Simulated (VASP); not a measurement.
# Al3B2N (Cmmm) in VASP: further runs

Al3B2N is run at these levels: PBE; tasks: single point.

Everything below comes from runs of VASP 6.6.1. Logs are shortened: lines on timing, memory, paths and dates and some standing lists are left out, and cuts for length are marked.

## Step 1: The cell of the first run

Symmetry: Cmmm, No. 65, orthorhombic system. Conventional cell: a = 5.461 Å, b = 8.328 Å, c = 2.718 Å, α = 90.00°, β = 90.00°, γ = 90.00°. Al (site symmetry mmm) has 2 B at 1.80 Å within 2.4 Å. Al (site symmetry 2/m) has 4 B at 1.95 Å within 2.6 Å. B (site symmetry m2m) has 5 Al at 1.80 to 1.95 Å and 1 N at 2.37 Å within 2.4 Å. Within 3.1 Å of N (site symmetry mmm) lie 2 B at 2.37 Å and 2 N at 2.72 Å and 10 Al at 2.73 to 2.84 Å.

The cell was generated, and may not be a known phase.

## Step 2: Single point, PBE, collinear spin, ferromagnetic start

INCAR reads:

```
PREC = Accurate
ENCUT = 520
EDIFF = 1E-7
ISMEAR = 0
SIGMA = 0.1
LREAL = False
LASPH = True
NELM = 150
ALGO = Normal
ISIF = 2
LWAVE = False
LCHARG = False
ISPIN = 2
MAGMOM = 0 0 0 0 0 1
LORBIT = 11
GGA = PE
NBANDS = 23
```

KPOINTS reads:

```
Automatic mesh
0
Gamma
  4 4 6
```

POSCAR reads:

```
Al3B2N
1.0
    2.7305174500     -4.1638298700      0.0000000000
    2.7305174500      4.1638298700      0.0000000000
    0.0000000000      0.0000000000      2.7179483800
Al B N
3 2 1
Direct
    0.0000000000      0.0000000000      0.0000000000
    0.5000000000      0.0000000000      0.5000000000
    0.0000000000      0.5000000000      0.5000000000
    0.2156325000      0.7843675000      0.0000000000
    0.7843675000      0.2156325000      0.0000000000
    0.5000000000      0.5000000000      0.0000000000
```

Potentials or basis: VASP PAW PBE potentials, release 64 (Al, B, N).

Command:

```console
$ cat potpaw_PBE.64/Al/POTCAR potpaw_PBE.64/B/POTCAR potpaw_PBE.64/N/POTCAR > POTCAR
$ mpirun -np 1 vasp_std > vasp.out
```

OUTCAR:

```text
PREC = Accurate
   ENCUT = 520
   EDIFF = 1E-7
   ISMEAR = 0
   LREAL = False
   LASPH = True
   NELM = 150
   ISIF = 2
   ISPIN = 2
   LORBIT = 11
   GGA = PE

 ion  position               nearest neighbor table
   1  0.000  0.000  0.000-   4 1.80   5 1.80   2 2.84   3 2.84   2 2.84   3 2.84   3 2.84   3 2.84
                             2 2.84   2 2.84
   2  0.500  0.000  0.500-   4 1.95   5 1.95   4 1.95   5 1.95   3 2.73   3 2.73   1 2.84   1 2.84
                             1 2.84   1 2.84
   3  0.000  0.500  0.500-   4 1.95   5 1.95   4 1.95   5 1.95   2 2.73   2 2.73   1 2.84   1 2.84
                             1 2.84   1 2.84
   4  0.216  0.784  0.000-   1 1.80   2 1.95   3 1.95   2 1.95   3 1.95
   5  0.784  0.216  0.000-   1 1.80   2 1.95   3 1.95   2 1.95   3 1.95
   6  0.500  0.500  0.000-

  LATTYP: Found a base centered orthorhombic cell.
 ALAT       =     5.4610349000
 B/A-ratio  =     1.5249233694
 C/A-ratio  =     0.4976984088

  Lattice vectors:

 A1 = (   2.7305174500,  -4.1638298700,   0.0000000000)
 A2 = (   2.7305174500,   4.1638298700,   0.0000000000)
 A3 = (   0.0000000000,   0.0000000000,   2.7179483800)

Analysis of symmetry for initial positions (statically):
=====================================================================
 Subroutine PRICEL returns:
 Original cell was already a primitive cell.

 Routine SETGRP: Setting up the symmetry group for a
 base centered orthorhombic supercell.

 Subroutine GETGRP returns: Found  8 space group operations
 (whereof  8 operations were pure point group operations)
 out of a pool of  8 trial point group operations.

The static configuration has the point symmetry D_2h.

Analysis of symmetry for dynamics (positions and initial velocities):
=====================================================================
 Subroutine PRICEL returns:
 Original cell was already a primitive cell.

 Routine SETGRP: Setting up the symmetry group for a
 base centered orthorhombic supercell.

 Subroutine GETGRP returns: Found  8 space group operations
 (whereof  8 operations were pure point group operations)
 out of a pool of  8 trial point group operations.

The dynamic configuration has the point symmetry D_2h.

Analysis of structural, dynamic, and magnetic symmetry:
=====================================================================
 Subroutine PRICEL returns:
 Original cell was already a primitive cell.

 Routine SETGRP: Setting up the symmetry group for a
 base centered orthorhombic supercell.

 Subroutine GETGRP returns: Found  8 space group operations
 (whereof  8 operations were pure point group operations)
 out of a pool of  8 trial point group operations.

The overall configuration has the point symmetry D_2h.

 Subroutine INISYM returns: Found  8 space group operations
 (whereof  8 operations are pure point group operations),
 and found     1 'primitive' translations

----------------------------------------------------------------------------------------

                                     Primitive cell

  volume of cell :      61.8029

  direct lattice vectors                    reciprocal lattice vectors
     2.730517450 -4.163829870  0.000000000     0.183115475 -0.120081755  0.000000000
     2.730517450  4.163829870  0.000000000     0.183115475  0.120081755  0.000000000
     0.000000000  0.000000000  2.717948380     0.000000000  0.000000000  0.367924574

  length of vectors
     4.979277531  4.979277531  2.717948380     0.218976951  0.218976951  0.367924574

  position of ions in fractional coordinates (direct lattice)
     0.000000000  0.000000000  0.000000000
     0.500000000  0.000000000  0.500000000
     0.000000000  0.500000000  0.500000000
     0.215632500  0.784367500  0.000000000
     0.784367500  0.215632500  0.000000000
     0.500000000  0.500000000  0.000000000

  ion indices of the primitive-cell ions
   primitive index   ion index
                 1           1
                 2           2
                 3           3
                 4           4
                 5           5
                 6           6

----------------------------------------------------------------------------------------

 KPOINTS: Automatic mesh
[... 50 lines left out ...]
   k-points           NKPTS =     28   k-points in BZ     NKDIM =     28   number of bands    NBANDS=     23
   number of dos      NEDOS =    301   number of ions     NIONS =      6
   total plane-waves  NPLWV =  32000
   dimension x,y,z NGX =    40 NGY =   40 NGZ =   20
   dimension x,y,z NGXF=    80 NGYF=   80 NGZF=   40
   ions per type =               3   2   1
   NGX,Y,Z   is equivalent  to a cutoff of  13.36, 13.36, 12.23 a.u.
   NGXF,Y,Z  is equivalent  to a cutoff of  26.71, 26.71, 24.47 a.u.
 SYSTEM =  unknown system
   PREC   = accura    normal or accurate (medium, high low for compatibility)
   ISTART =      0    job   : 0-new  1-cont  2-samecut
   ICHARG =      2    charge: 1-file 2-atom 10-const
   ISPIN  =      2    spin polarized calculation?
   LNONCOLLINEAR =      F non collinear calculations
   LSORBIT =      F    spin-orbit coupling
   LASPH  =      T    aspherical Exc in radial PAW
   ENCUT  =  520.0 eV  38.22 Ry    6.18 a.u.   9.26  9.26  5.05*2*pi/ulx,y,z
   NELM   =    150;   NELMIN=  2; NELMDL= -5     # of ELM steps
   EDIFF  = 0.1E-06   stopping-criterion for ELM
   LREAL  =      F    real-space projection
   EDIFFG = 0.1E-05   stopping-criterion for IOM
   NSW    =      0    number of steps for IOM
   IBRION =     -1    ionic relax: 0-MD 1-quasi-New 2-CG
   NFREE  =      0    steps in history (QN), initial steepest desc. (CG)
   ISIF   =      2    stress and relaxation
   ISYM   =      2    0-nonsym 1-usesym 2-fastsym
   POTIM  = 0.5000    time-step for ionic-motion
   TEBEG  =    0.0;   TEEND  =   0.0 temperature during run
   PSTRESS=    0.0 pullay stress
   NELECT =      20.0000    total number of electrons
   NUPDOWN=      -1.0000    fix difference up-down
   EMIN   =  10.00;   EMAX   =-10.00  energy-range for DOS
   EFERMI =   0.00;   METHOD = LEGACY
   ISMEAR =     0;   SIGMA  =   0.10  broadening in eV -4-tet -1-fermi 0-gaus
   EFERMI_NEDOS =   21; number of points for ismear=-14 and -15
   IALGO  =     38    algorithm
   IMIX   =      4    mixing-type and parameters
     AMIX     =   0.40;   BMIX     =  1.00
     AMIX_MAG =   1.60;   BMIX_MAG =  1.00
  volume/ion in A,a.u.               =      10.30        69.51
  Fermi-wavevector in a.u.,A,eV,Ry     =   1.123954  2.123965 17.187860  1.263272
  Thomas-Fermi vector in A             =   2.260623
   LORBIT       =     11    0 simple, 1 ext, 2 COOP (PROOUT), +10 PAW based schemes
   GGA     = PE    functional components
   LHFCALC =     F    Hartree Fock is set to
   AEXX    =    0.0000 exact exchange contribution
   IVDW    =     0    specifies the selected vdW correction
   LEPSILON=     F    determine dielectric tensor
   LRPA    =     F    only Hartree local field effects (RPA)
 spin polarized calculation
 Gauss-broadening in eV      SIGMA  =   0.10
  energy-cutoff  :      520.00
  volume of cell :       61.80
 maximum number of plane-waves:      1696
 NGX is ok and might be reduce to    40

 number of electron      20.0000001 magnetization       0.0002856

 Free energy of the ion-electron system (eV)
  ---------------------------------------------------
  ext. energy  EPLUGINS =         0.00000000
  ---------------------------------------------------
  free energy    TOTEN  =       -22.95145475 eV

  energy without entropy =      -22.93144621  energy(sigma->0) =      -22.94145048

 E-fermi :   8.1541     XC(G=0): -11.1578

 val. band max:        8.1441586691   @ k =  -0.2500   0.2500   0.0000
 cond. band min:       8.1618800426   @ k =   0.5000   0.2500   0.1667
 fundamental gap:      0.0177213735
 Fermi energy:         8.1540928841

 spin component 1

 k-point     1 :       0.0000    0.0000    0.0000
  band No.  band energies     occupation
      1      -6.5967      1.00000
      2      -3.3254      1.00000
      3      -1.1019      1.00000
      4       0.6707      1.00000
      5       2.1641      1.00000
      6       2.8505      1.00000
[... 589 lines left out ...]
     21      18.0442      0.00000
     22      18.2913      0.00000

 [... further k-points ...]

 spin component 2

 k-point     1 :       0.0000    0.0000    0.0000
  band No.  band energies     occupation
      1      -6.5965      1.00000
      2      -3.3252      1.00000
      3      -1.1018      1.00000
      4       0.6707      1.00000
      5       2.1642      1.00000
      6       2.8506      1.00000
[... 589 lines left out ...]
     21      18.0442      0.00000
     22      18.2913      0.00000

 [... further k-points ...]

 [bands above 22 left out]

------------------------ aborting loop because EDIFF is reached ----------------------------------------

  FORCE on cell =-STRESS in cart. coord.  units (eV):
  Direction    XX          YY          ZZ          XY          YZ          ZX
  --------------------------------------------------------------------------------------
  -------------------------------------------------------------------------------------
  Total       18.8875133     15.8810394     20.7094239      0.0000000      0.0000000      0.0000000
  in kB      489.6392598    411.6995313    536.8704082      0.0000000      0.0000000      0.0000000
  external PRESSURE =     479.4030664 kB  Pullay stress =       0.0000000 kB

 VOLUME and BASIS-vectors are now :
 -----------------------------------------------------------------------------
  energy-cutoff  :      520.00
  volume of cell :       61.80
      direct lattice vectors                 reciprocal lattice vectors
     2.730517450 -4.163829870  0.000000000     0.183115475 -0.120081755  0.000000000
     2.730517450  4.163829870  0.000000000     0.183115475  0.120081755  0.000000000
     0.000000000  0.000000000  2.717948380     0.000000000  0.000000000  0.367924574

 POSITION                                       TOTAL-FORCE (eV/Angst)
 -----------------------------------------------------------------------------------
      0.00000      0.00000      0.00000         0.000000     -0.000000     -0.000000
      1.36526     -2.08191      1.35897        -0.000000     -0.000000     -0.000000
      1.36526      2.08191      1.35897        -0.000000     -0.000000     -0.000000
      2.73052      2.36812      0.00000        -0.000000     -3.579995      0.000000
      2.73052     -2.36812      0.00000        -0.000000      3.579995     -0.000000
      2.73052      0.00000      0.00000        -0.000000     -0.000000     -0.000000
 -----------------------------------------------------------------------------------
    total drift:                                0.000000      0.000000     -0.000000

  FREE ENERGIE OF THE ION-ELECTRON SYSTEM (eV)
  ---------------------------------------------------
  free  energy   TOTEN  =       -22.9514547451 eV

  energy  without entropy=      -22.9314462121  energy(sigma->0) =      -22.94145048

 total charge

# of ion       s       p       d       tot
------------------------------------------
    1        0.486   0.495   0.000   0.982
    2        0.419   0.488   0.000   0.907
    3        0.419   0.488   0.000   0.907
    4        0.840   1.411   0.000   2.251
    5        0.840   1.411   0.000   2.251
    6        1.359   2.006   0.000   3.365
--------------------------------------------------
tot          4.363   6.299   0.000  10.663

 magnetization (x)

# of ion       s       p       d       tot
------------------------------------------
    1        0.000   0.000   0.000   0.000
    2        0.000   0.000   0.000   0.000
    3        0.000   0.000   0.000   0.000
    4        0.000   0.000   0.000   0.000
    5        0.000   0.000   0.000   0.000
    6        0.000   0.000   0.000   0.000
--------------------------------------------------
tot          0.000   0.000   0.000   0.000
```

Run time: 60 s. Hardware: 1 thread of AMD EPYC 9R45 (Zen 5), shared host; peak memory 0.2 GiB.

What came out:

- Free energy: -22.9515 eV
- Pressure: 47.9 GPa
- Largest force: 3.580 eV/Å
- Band gap on the k mesh: zero (filled and empty bands overlap)
- Net moment: 0.00 μB per cell
- Valence electrons inside the program's atomic spheres: Al 0.98, 0.91 (each value once); B 2.25; N 3.37

Forces on the atoms (eV/Å):
```
Al   0.000  0.000  0.000
Al   0.000  0.000  0.000
Al   0.000  0.000  0.000
B    0.000 -3.580  0.000
B    0.000  3.580  0.000
N    0.000  0.000  0.000
```

Stress tensor (GPa, compression positive):
```
48.96  0.00  0.00
 0.00 41.17  0.00
 0.00  0.00 53.69
```

Caveat: the k points lie up to 0.39 Å⁻¹ apart, too coarse for converged energies and pressures of a metal; forces of over 1 eV/Å act on the atoms, so gaps and moduli don't describe the material at rest.

## Step 3: Single point, PBE

This run uses another cell than the first one, of 12.53 Å³/atom.

INCAR reads:

```
PREC = Accurate ; ENCUT = 520
EDIFF = 1E-7 ; ISMEAR = 0
SIGMA = 0.1 ; LREAL = False
LASPH = True ; NELM = 60
ALGO = Normal ; ISIF = 2
LWAVE = False ; LCHARG = True
GGA = PE ; LELF = True
LVHAR = True ; NBANDS = 19
```

KPOINTS reads:

```
regular mesh
0
Gamma
  8 8 12
```

POSCAR reads:

```
Al3B2N
1.0
    3.4775024700     -3.6089315999      0.0000000000
    3.4775024700      3.6089315999      0.0000000000
    0.0000000000      0.0000000000      2.9952059082
Al B N
3 2 1
Direct
    0.0000000000      0.0000000000      0.0000000000
    0.5000000000      0.0000000000      0.5000000000
    0.0000000000      0.5000000000      0.5000000000
    0.3119608163      0.6880391837      0.0000000000
    0.6880391837      0.3119608163      0.0000000000
    0.5000000000      0.5000000000      0.0000000000
```

Potentials or basis: VASP PAW PBE potentials, release 64 (Al, B, N).

Command:

```console
$ cat potpaw_PBE.64/Al/POTCAR potpaw_PBE.64/B/POTCAR potpaw_PBE.64/N/POTCAR > POTCAR
$ mpirun -np 1 vasp_std > vasp.out
```

Wall time 98 s (1 thread of AMD EPYC 9R45 (Zen 5), shared host); peak memory 0.29 GiB.

It converged, with:

```
Free energy            : -31.5685 eV
Pressure               : -0.1 GPa
Largest force          : 0.004 eV/Å
Band gap on the k mesh : zero (bands 10 and 11 overlap by 2.79 eV)
```

Forces in eV/Å, atoms in the order of the input:
```
Al   0.000  0.000  0.000
Al   0.000  0.000  0.000
Al   0.000  0.000  0.000
B    0.000  0.004  0.000
B    0.000 -0.004  0.000
N    0.000  0.000  0.000
```

Levels at points of the mesh, in eV from the Fermi level:
```
           k point  band 6  band 7  band 8  band 9  band 10  band 11  band 12  band 13  band 14  band 15
(0.00, 0.00, 0.00)   -6.25   -3.59   -2.64   -2.17     0.41     2.35     2.42     2.93     3.73     4.72
(0.50, 0.00, 0.00)   -4.87   -3.53   -2.69   -1.29    -0.51     1.80     3.54     4.22     4.59     5.28
(0.50, 0.50, 0.00)   -3.49   -3.44   -2.29   -1.35     1.68     2.44     2.55     2.59     4.15     4.62
(0.00, 0.00, 0.50)   -4.20   -4.08   -4.05   -3.65    -0.65     0.24     0.69     1.98     2.00     3.23
(0.50, 0.00, 0.50)   -5.99   -4.79   -2.24   -1.92    -1.27    -0.06     0.17     0.87     2.07     2.36
(0.50, 0.50, 0.50)   -5.68   -5.45   -4.04   -2.96    -0.74     0.31     0.52     1.80     4.80     5.04
```

The gap in the log of VASP goes by the Fermi energy; the results here count the filled bands.